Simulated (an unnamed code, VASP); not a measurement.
## One calculation of CaIrN2, two programs

The input INCAR:

```
PREC     = Accurate       # precision mode
ENCUT    = 600            # plane-wave cutoff, eV
EDIFF    = 1E-6           # SCF threshold, eV
ISMEAR   = 1              # smearing method
SIGMA    = 0.1            # smearing width, eV
LREAL    = F              # projectors in reciprocal space
LASPH    = T              # aspherical terms in the spheres
NELM     = 100            # most SCF steps
ALGO     = Normal         # electronic algorithm
ISIF     = 3              # what is computed and relaxed
LWAVE    = F              # write WAVECAR
LCHARG   = F              # write CHGCAR
GGA      = PE             # functional
IVDW     = 12             # dispersion correction
IBRION   = 2              # ionic algorithm
NSW      = 50             # ionic steps
EDIFFG   = -0.01          # ionic threshold
```

Contents of KPOINTS:

```
Automatic mesh
0
Gamma
  8 8 8
```

POSCAR

```
CaIrN2
1.0
    1.6488500000      0.9519639900      5.0094002200
   -1.6488500000      0.9519639900      5.0094002200
    0.0000000000     -1.9039279800      5.0094002200
Ca Ir N
1 1 2
Direct
    0.0000000000      0.0000000000      0.0000000000
    0.5000000000      0.5000000000      0.5000000000
    0.7691190000      0.7691190000      0.7691190000
    0.2308810000      0.2308810000      0.2308810000
```

Input for the unnamed code:

```yaml
crystal:
  lattice:
    - [1.64885, 0.95196399, 5.00940022]
    - [-1.64885, 0.95196399, 5.00940022]
    - [0.0, -1.90392798, 5.00940022]
  atoms:
    - { symbol: Ca, position: [0.0, 0.0, 0.0] }
    - { symbol: Ir, position: [0.5, 0.5, 0.5] }
    - { symbol: "N", position: [0.7691190000000001, 0.769119, 0.769119] }
    - { symbol: "N", position: [0.230881, 0.230881, 0.230881] }
basis:
  ecutwfc: 462.593566181796
kpoints:
  mp_grid:
    grid: [8, 8, 8]
hamiltonian:
  xc: pbe
  dispersion: d3bj
scf:
  occupations:
    method: cold
relax:
  max_steps: 30
  cell: {}
```

Alike in both runs: task relaxation of cell and atoms; functional PBE; dispersion D3(BJ); k mesh 8 × 8 × 8; no spin polarisation.

```csv
,VASP,unnamed code
version,VASP 6.6.1,unnamed code
potentials or method,"VASP PAW PBE potentials, release 64 (Ca_sv, Ir, N), cutoff 600 eV","plane waves, PAW"
occupations,"methfessel-paxton of order 1, width 0.1 eV",cold
valence electrons in the cell,29,37
```

|  | VASP | unnamed code | unnamed code less VASP |
| --- | --- | --- | --- |
| relaxed volume (Å³/atom) | 11.44 | 11.39 | -0.051 |
| relaxed length of the cell vector where the two differ most in proportion (Å) | 5.295 | 5.290 | -0.0047 |

VASP's potentials hold 29 valence electrons a cell and the unnamed code's 37, so a difference there can come from the potentials and not from the codes.

Neither program's run includes spin-orbit coupling.
